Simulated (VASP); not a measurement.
Set up this calculation in VASP 6.6.1, as the native input.

- Task: relaxation of cell and atoms
- Functional: PBE
- Potentials or basis: VASP PAW PBE potentials, release 64 (Be, Zn, Se)
- Cutoff: 600 eV
- k mesh: 3 × 3 × 2
- Occupations: gaussian, width 0.15 eV
- Spin: no spin polarisation
- Dipole correction: no
- Further INCAR settings: ALGO = Normal; EDIFF = 1e-07; IBRION = 2; EDIFFG = -0.08; NSW = 36; ISIF = 3

The structure of Be3ZnSe4 lies in POSCAR:

```
Be3ZnSe4
1.0
    3.6900000000      0.0000000000      0.0000000000
    0.0000000000      3.6900000000      0.0000000000
    0.0000000000      0.0000000000     10.4400000000
Be Zn Se
3 1 4
Direct
    0.5000000000      0.5000000000      0.7500000000
    0.0000000000      0.0000000000      0.5000000000
    0.5000000000      0.5000000000      0.2500000000
    0.0000000000      0.0000000000      0.0000000000
    0.0000000000      0.5000000000      0.8650000000
    0.5000000000      0.0000000000      0.6250000000
    0.5000000000      0.0000000000      0.1350000000
    0.0000000000      0.5000000000      0.3750000000
```

One way to write it, as run:

INCAR

```
PREC = Accurate
ENCUT = 600
EDIFF = 1E-7
ISMEAR = 0
SIGMA = 0.15
LREAL = F
LASPH = T
NELM = 120
ALGO = Normal
ISIF = 3
LWAVE = F
LCHARG = F
GGA = PE
IBRION = 2
NSW = 36
EDIFFG = -0.08
GGA_COMPAT = F
NELMIN = 4
```

KPOINTS

```
regular mesh
0
Gamma
  3 3 2
```

Potentials or basis: VASP PAW PBE potentials, release 64 (Be, Zn, Se).

The run is started by

```bash
$ cat potpaw_PBE.64/Be/POTCAR potpaw_PBE.64/Zn/POTCAR potpaw_PBE.64/Se/POTCAR > POTCAR
$ mpirun -np 1 vasp_std > vasp.out
```

Results of the run:

| Property | Result |
| --- | --- |
| Relaxed volume | 19.05 Å³/atom |
| Relaxed cell | a = 3.813 Å, b = 3.813 Å, c = 10.483 Å, α = 90.00°, β = 90.00°, γ = 90.00° |
| Space group after relaxing (to 0.1 Å) | P-4m2 (No. 115) |
| Energy gained by relaxing | 46.4 meV/atom |
| Ionic steps | 7 |
| Pressure after relaxing | -0.3 GPa |
| Largest force after relaxing | 0.043 eV/Å |
| Band gap on the k mesh | 2.54 eV |

Caveat: the k points lie up to 0.55 Å⁻¹ apart in the final cell; the relaxation stopped at a loose force limit of 0.08 eV/Å, so its end isn't a converged minimum.

Wall time 4.9 min on 1 thread of Intel(R) Xeon(R) Processor (Emerald Rapids), with other jobs on the host, peak memory 0.28 GiB.
